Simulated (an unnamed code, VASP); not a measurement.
# One calculation of WS2, two programs

```
W S
1.0
     3.14578    0.00000    0.00000
    -1.57289    2.72432    0.00000
     0.00000    0.00000   17.71633
W S
1 2
Cartesian
  0.0000 1.8162 0.0000
  1.5729 0.9081 16.1496
  1.5729 0.9081 1.5667
```

Change from the starting cell: strain along c alone, the other axes held, atoms relaxed: +4.5 %.

Alike in both runs: functional PBEsol; k mesh 12 × 12 × 2; occupations gaussian, width 0.02 eV; no spin polarisation.

The unnamed code relaxed the structure, and its values are those at the end. VASP's run is a single point on that final structure, the one shown.

```csv
,VASP,unnamed code
version,VASP 6.6.1,unnamed code
potentials or method,"VASP PAW PBE potentials, release 64 (W_sv, S)","scalar-relativistic, plane waves, PAW"
plane-wave cutoff (eV),520,420
valence electrons in the cell,26,26
```

The unnamed code gave:

```
gap on the k mesh at the Fermi level (eV) : 1.94
least direct gap on the mesh (eV)         : 1.94
rms of the force components (eV/Å)        : 0.001
```

Estimate VASP's values.

gap on the k mesh at the Fermi level (eV): 1.94; least direct gap on the mesh (eV): 1.94; rms of the force components (eV/Å): 0.011.

VASP's potentials were made for PBE, not for PBEsol. The unnamed code's warnings: stress scf threshold loose.

Spin-orbit coupling is off throughout.

How long it took:

|  | unnamed code | VASP |
| --- | --- | --- |
| wall time | 30 s | not given |
| run on | 1 thread | 1 core |
| processor | Intel Xeon Platinum 8259CL (Skylake/Cascade Lake) | AMD EPYC 7R43 (Zen 3) |
| launch command | `dft run input.yaml --threads 1 --pin off --max-ram 2560MiB --backend cpu --events-out ev --progress --plain --runs-dir out` | `mpirun -np 1 vasp_std > vasp.out` |

Each run was timed once on a shared host, so it is rough. The unnamed code's time covers its whole relaxation, of 4 steps. The unnamed code was a development build.
